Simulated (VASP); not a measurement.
Here is a VASP 6.6.1 calculation.

File INCAR:

```
SYSTEM = Ba
  ALGO = Normal
  EDIFF = 1E-6
  ENCUT = 500
  GGA = PS
  GGA_COMPAT = .False.
  ISIF = 2
  ISMEAR = 0
  LASPH = .True.
  LCHARG = .True.
  LELF = .True.
  LREAL = .False.
  LVHAR = .True.
  LWAVE = .False.
  NBANDS = 11
  NELM = 120
  PREC = Accurate
  SIGMA = 0.1
```

The input KPOINTS:

```
k-points
0
Gamma
  10 10 10
  0 0 0
```

POSCAR

```
Ba
1.0
    4.3411913679     -0.0862322740     -0.0030181296
   -2.2452750239      3.8772281255     -0.0389297977
   -0.0027393893     -0.0423822660      3.9612743447
Ba
1
Direct
    0.0000000000      0.0000000000      0.0000000000
```

Potentials or basis: VASP PAW PBE potentials, release 64 (Ba_sv).

Launch:

```sh
$ cat potpaw_PBE.64/Ba_sv/POTCAR > POTCAR
$ mpirun -np 1 vasp_std > vasp.out
```

Q: What does it give for the pressure?

A: -1.0 GPa.

Q: Predict the band gap on the k mesh.

A: Zero (bands 5 and 6 overlap by 0.40 eV).

Stress tensor (GPa, compression positive):
```
-1.12  0.27  0.00
 0.27 -1.38 -0.08
 0.00 -0.08 -0.39
```

Caveat: the cell differs from its parent crystal (the cell strained at random); the PAW data sets were made with another functional, which shifts forces and pressure a little; spin-orbit coupling is left out, which moves the levels of the heavy elements.

The PBEsol single point behind this took 3.3 min (wall time) on one MPI rank of Intel Xeon 8481C. The host was shared with other jobs, which can slow a run.
